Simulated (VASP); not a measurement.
# FeSi (P2_13) in VASP: phonons with r2SCAN

Aim: the phonons of FeSi with r2SCAN.

All numbers are computed with VASP 6.6.1; they aren't measurements. Logs are shortened: lines on timing, memory, paths and dates and some standing lists are left out, and cuts for length are marked.

## (1) The cell of the first run

It takes space group P2_13 (No. 198, cubic). Conventional cell: a = 4.403 Å, b = 4.403 Å, c = 4.403 Å, α = 90.00°, β = 90.00°, γ = 90.00°. Fe (site symmetry 3) has 7 Si at 2.25 to 2.47 Å and 6 Fe at 2.70 Å within 3.0 Å. Si (site symmetry 3) has 7 Fe at 2.25 to 2.47 Å and 6 Si at 2.73 Å within 3.0 Å.

## (2) Phonons, r2SCAN

File INCAR:

```
SYSTEM = FeSi
ALGO = Normal
EDIFF = 1E-8
ENCUT = 520
IBRION = 6
ISIF = 2
ISMEAR = 0
KPAR = 4
LASPH = .True.
LCHARG = .True.
LMIXTAU = .True.
LREAL = .False.
LWAVE = .False.
METAGGA = R2SCAN
NBANDS = 34
NELM = 80
NFREE = 2
NSW = 1
POTIM = 0.015
PREC = Accurate
SIGMA = 0.01
```

File KPOINTS:

```
k-points
0
Gamma
  8 8 8
  0 0 0
```

File POSCAR:

```
FeSi
1.0
    4.4030043908      0.0000000000      0.0000000000
    0.0000000000      4.4030043908      0.0000000000
    0.0000000000      0.0000000000      4.4030043908
Fe Si
4 4
Direct
    0.1366638676      0.1366638676      0.1366638676
    0.3633361324      0.8633361324      0.6366638676
    0.6366638676      0.3633361324      0.8633361324
    0.8633361324      0.6366638676      0.3633361324
    0.8411318939      0.8411318939      0.8411318939
    0.6588681061      0.1588681061      0.3411318939
    0.3411318939      0.6588681061      0.1588681061
    0.1588681061      0.3411318939      0.6588681061
```

Potentials or basis: VASP PAW PBE potentials, release 64 (Fe, Si).

Command:

```
cat potpaw_PBE.64/Fe/POTCAR potpaw_PBE.64/Si/POTCAR > POTCAR
mpirun -np 4 vasp_std > vasp.out
```

OUTCAR:

```text
SYSTEM = FeSi
   EDIFF = 1E-8
   ENCUT = 520
   IBRION = 6
   ISIF = 2
   ISMEAR = 0
   LASPH = .True.
   LREAL = .False.
   METAGGA = R2SCAN
   NELM = 80
   NFREE = 2
   NSW = 1
   POTIM = 0.015
   PREC = Accurate

 ion  position               nearest neighbor table
   1  0.137  0.137  0.137-   5 2.25   6 2.29   7 2.29   8 2.29   7 2.47   8 2.47   6 2.47   3 2.70
                             4 2.70   2 2.70   2 2.70   4 2.70   3 2.70
   2  0.363  0.863  0.637-   6 2.25   5 2.29   7 2.29   8 2.29   7 2.47   8 2.47   5 2.47   1 2.70
                             1 2.70   3 2.70   3 2.70   4 2.70   4 2.70
   3  0.637  0.363  0.863-   7 2.25   6 2.29   5 2.29   8 2.29   8 2.47   6 2.47   5 2.47   1 2.70
                             4 2.70   2 2.70   2 2.70   4 2.70   1 2.70
   4  0.863  0.637  0.363-   8 2.25   6 2.29   7 2.29   5 2.29   6 2.47   5 2.47   7 2.47   1 2.70
                             3 2.70   2 2.70   1 2.70   2 2.70   3 2.70
   5  0.841  0.841  0.841-   1 2.25   2 2.29   3 2.29   4 2.29   3 2.47   4 2.47   2 2.47   6 2.73
                             7 2.73   8 2.73   6 2.73   8 2.73   7 2.73
   6  0.659  0.159  0.341-   2 2.25   1 2.29   3 2.29   4 2.29   3 2.47   4 2.47   1 2.47   8 2.73
                             5 2.73   5 2.73   7 2.73   7 2.73   8 2.73
   7  0.341  0.659  0.159-   3 2.25   2 2.29   1 2.29   4 2.29   4 2.47   2 2.47   1 2.47   8 2.73
                             5 2.73   8 2.73   6 2.73   6 2.73   5 2.73
   8  0.159  0.341  0.659-   4 2.25   2 2.29   3 2.29   1 2.29   2 2.47   1 2.47   3 2.47   7 2.73
                             5 2.73   7 2.73   5 2.73   6 2.73   6 2.73

  LATTYP: Found a simple cubic cell.
 ALAT       =     4.4030043908

  Lattice vectors:

 A1 = (   4.4030043908,   0.0000000000,   0.0000000000)
 A2 = (   0.0000000000,   4.4030043908,   0.0000000000)
 A3 = (   0.0000000000,   0.0000000000,   4.4030043908)

Analysis of symmetry for initial positions (statically):
=====================================================================
 Subroutine PRICEL returns:
 Original cell was already a primitive cell.

 Routine SETGRP: Setting up the symmetry group for a
 simple cubic supercell.

 Subroutine GETGRP returns: Found 12 space group operations
 (whereof  3 operations were pure point group operations)
 out of a pool of 48 trial point group operations.

The static configuration has the point symmetry C_3 .
 The point group associated with its full space group is T   .

Analysis of symmetry for dynamics (positions and initial velocities):
=====================================================================
 Subroutine PRICEL returns:
 Original cell was already a primitive cell.

 Routine SETGRP: Setting up the symmetry group for a
 simple cubic supercell.

 Subroutine GETGRP returns: Found 12 space group operations
 (whereof  3 operations were pure point group operations)
 out of a pool of 48 trial point group operations.

The dynamic configuration has the point symmetry C_3 .
 The point group associated with its full space group is T   .

 Subroutine INISYM returns: Found 12 space group operations
 (whereof  3 operations are pure point group operations),
 and found     1 'primitive' translations

----------------------------------------------------------------------------------------

                                     Primitive cell

  volume of cell :      85.3586

  direct lattice vectors                    reciprocal lattice vectors
     4.403004391  0.000000000  0.000000000     0.227117648  0.000000000  0.000000000
     0.000000000  4.403004391  0.000000000     0.000000000  0.227117648  0.000000000
     0.000000000  0.000000000  4.403004391     0.000000000  0.000000000  0.227117648

  length of vectors
     4.403004391  4.403004391  4.403004391     0.227117648  0.227117648  0.227117648

[... 110 lines left out ...]
   IMIX   =      4    mixing-type and parameters
     AMIX     =   0.40;   BMIX     =  1.00
     AMIX_MAG =   1.60;   BMIX_MAG =  1.00
  volume/ion in A,a.u.               =      10.67        72.00
  Fermi-wavevector in a.u.,A,eV,Ry     =   1.351262  2.553514 24.842988  1.825908
  Thomas-Fermi vector in A             =   2.478698
   LORBIT       =      0    0 simple, 1 ext, 2 COOP (PROOUT), +10 PAW based schemes
   METAGGA = R2SCAN    functional components
   LHFCALC =     F    Hartree Fock is set to
   AEXX    =    0.0000 exact exchange contribution
   IVDW    =     0    specifies the selected vdW correction
   LEPSILON=     F    determine dielectric tensor
   LRPA    =     F    only Hartree local field effects (RPA)
 finite differences with symmetry
 non-spin polarized calculation
 Gauss-broadening in eV      SIGMA  =   0.01
  energy-cutoff  :      520.00
  volume of cell :       85.36
 maximum number of plane-waves:      2325
 NGX is ok and might be reduce to    36

--------------------------------------- Ionic step        1  -------------------------------------------

 number of electron      48.0000004 magnetization

 Free energy of the ion-electron system (eV)
  ---------------------------------------------------
  ext. energy  EPLUGINS =         0.00000000
  ---------------------------------------------------
  free energy    TOTEN  =       -94.76449812 eV

  energy without entropy =      -94.76449812  energy(sigma->0) =      -94.76449812

------------------------ aborting loop because EDIFF is reached ----------------------------------------

  FORCE on cell =-STRESS in cart. coord.  units (eV):
  Direction    XX          YY          ZZ          XY          YZ          ZX
  --------------------------------------------------------------------------------------
  -------------------------------------------------------------------------------------
  Total        0.2292442      0.2292442      0.2292442     -0.0000000      0.0000000      0.0000000
  in kB        4.3029032      4.3029032      4.3029032     -0.0000000      0.0000000      0.0000000
  external PRESSURE =       4.3029032 kB  Pullay stress =       0.0000000 kB
[... 155 lines left out ...]
--------------------------------------- Ionic step        5  -------------------------------------------

 number of electron      48.0000004 magnetization

 Free energy of the ion-electron system (eV)
  ---------------------------------------------------
  ext. energy  EPLUGINS =         0.00000000
  ---------------------------------------------------
  free energy    TOTEN  =       -94.76292104 eV

  energy without entropy =      -94.76292104  energy(sigma->0) =      -94.76292104

 E-fermi :  10.1009     XC(G=0): -13.9808

 val. band max:       10.0032115212   @ k =   0.0000   0.3750   0.0000
 cond. band min:      10.3291434618   @ k =   0.0000  -0.3750   0.1250
 fundamental gap:      0.3259319406
 Fermi energy:        10.1009185129

 k-point     1 :       0.0000    0.0000    0.0000
  band No.  band energies     occupation
      1      -4.1936      2.00000
      2       1.5769      2.00000
      3       1.5958      2.00000
      4       1.6106      2.00000
      5       4.5214      2.00000
      6       4.5315      2.00000
[... 877 lines left out ...]
     33      14.6961      0.00000
     34      15.4363      0.00000

 [... further k-points ...]

------------------------ aborting loop because EDIFF is reached ----------------------------------------

  FORCE on cell =-STRESS in cart. coord.  units (eV):
  Direction    XX          YY          ZZ          XY          YZ          ZX
  --------------------------------------------------------------------------------------
  -------------------------------------------------------------------------------------
  Total        0.2937153      0.2352463      0.2200973     -0.0222195     -0.0391777      0.0107528
  in kB        5.5130222      4.4155617      4.1312167     -0.4170588     -0.7353646      0.2018303
  external PRESSURE =       4.6866002 kB  Pullay stress =       0.0000000 kB
[... 23 lines left out ...]
  FREE ENERGIE OF THE ION-ELECTRON SYSTEM (eV)
  ---------------------------------------------------
  free  energy   TOTEN  =       -94.7629210448 eV

  energy  without entropy=      -94.7629210448  energy(sigma->0) =      -94.76292104

 INTERNAL STRAIN TENSORS FROM DISPLACED ATOMS
 ============================================

 INTERNAL STRAIN TENSOR FOR ION    1 for displacements in x,y,z  (eV/Angst):
          X           Y           Z          XY          YZ          ZX
  --------------------------------------------------------------------------------
  x    -6.16924    -2.50719     1.19787    -1.76981    -2.64302    -1.03390
  y     1.19787    -6.16924    -2.50719    -1.03390    -1.76981    -2.64302
  z    -2.50719     1.19787    -6.16924    -2.64302    -1.03390    -1.76981

 INTERNAL STRAIN TENSOR FOR ION    8 for displacements in x,y,z  (eV/Angst):
          X           Y           Z          XY          YZ          ZX
  --------------------------------------------------------------------------------
  x     3.93287     0.31062    -0.68996     1.51585     2.64020     0.60584
  y     0.68996    -3.93287    -0.31062     0.60584    -1.51585     2.64020
  z     0.31062    -0.68996     3.93287     2.64020    -0.60584    -1.51585

 Eigenvectors and eigenvalues of the dynamical matrix
 ----------------------------------------------------

   1 f  =   14.724128 THz    92.514425 2PiTHz  491.144044 cm-1    60.894073 meV
             X         Y         Z           dx          dy          dz
      0.601732  0.601732  0.601732    -0.084964    0.173712    0.051684
      1.599771  3.801273  2.803234    -0.002802   -0.078839    0.204007
      2.803234  1.599771  3.801273    -0.052788    0.129447    0.187745
      3.801273  2.803234  1.599771    -0.134951   -0.123104    0.067946
      3.703507  3.703507  3.703507    -0.181045   -0.179940   -0.081827
      2.900999  0.699497  1.502005     0.270174    0.351634   -0.278902
      1.502005  2.900999  0.699497     0.375387   -0.423032   -0.368211
      0.699497  1.502005  2.900999    -0.075832    0.108542    0.007481
[... 243 lines left out ...]
  24 f/i=    0.004469 THz     0.028077 2PiTHz    0.149057 cm-1     0.018481 meV
             X         Y         Z           dx          dy          dz
      0.601732  0.601732  0.601732    -0.117971   -0.031953    0.389227
      1.599771  3.801273  2.803234    -0.117935   -0.032023    0.389246
      2.803234  1.599771  3.801273    -0.117929   -0.031964    0.389249
      3.801273  2.803234  1.599771    -0.117965   -0.032034    0.389225
      3.703507  3.703507  3.703507    -0.083515   -0.022648    0.275774
      2.900999  0.699497  1.502005    -0.083637   -0.022726    0.275808
      1.502005  2.900999  0.699497    -0.083631   -0.022611    0.275798
      0.699497  1.502005  2.900999    -0.083508   -0.022689    0.275784

 ELASTIC MODULI CONTR FROM IONIC RELAXATION (kBar)
 Direction    XX          YY          ZZ          XY          YZ          ZX
 --------------------------------------------------------------------------------
 XX        -298.5926    -41.5456    -41.5456      0.0000      0.0000     -0.0000
 YY         -41.5456   -298.5926    -41.5456     -0.0000     -0.0000     -0.0000
 ZZ         -41.5456    -41.5456   -298.5926     -0.0000     -0.0000      0.0000
 XY           0.0000      0.0000      0.0000    -80.7467      0.0000      0.0000
 YZ           0.0000     -0.0000     -0.0000      0.0000    -80.7467     -0.0000
 ZX          -0.0000     -0.0000      0.0000      0.0000     -0.0000    -80.7467
 --------------------------------------------------------------------------------
```

It took 19 min on 4 MPI ranks of Intel Xeon 6975P-C (Granite Rapids), shared host; peak memory 1 GiB.

Results:

| Property | Result |
| --- | --- |
| Highest phonon frequency at Γ | 491 cm⁻¹ |

Phonon frequencies in cm⁻¹ (negative: imaginary):
```tsv
q point	frequencies
(0.000, 0.000, 0.000)	0 0 0 232 232 261 264 264 264 316 316 316 361 361 364 364 364 381 381 381 424 491 491 491
```

Caveat: the PAW data sets were made with another functional, which shifts forces and pressure a little; the run has no spin polarisation.
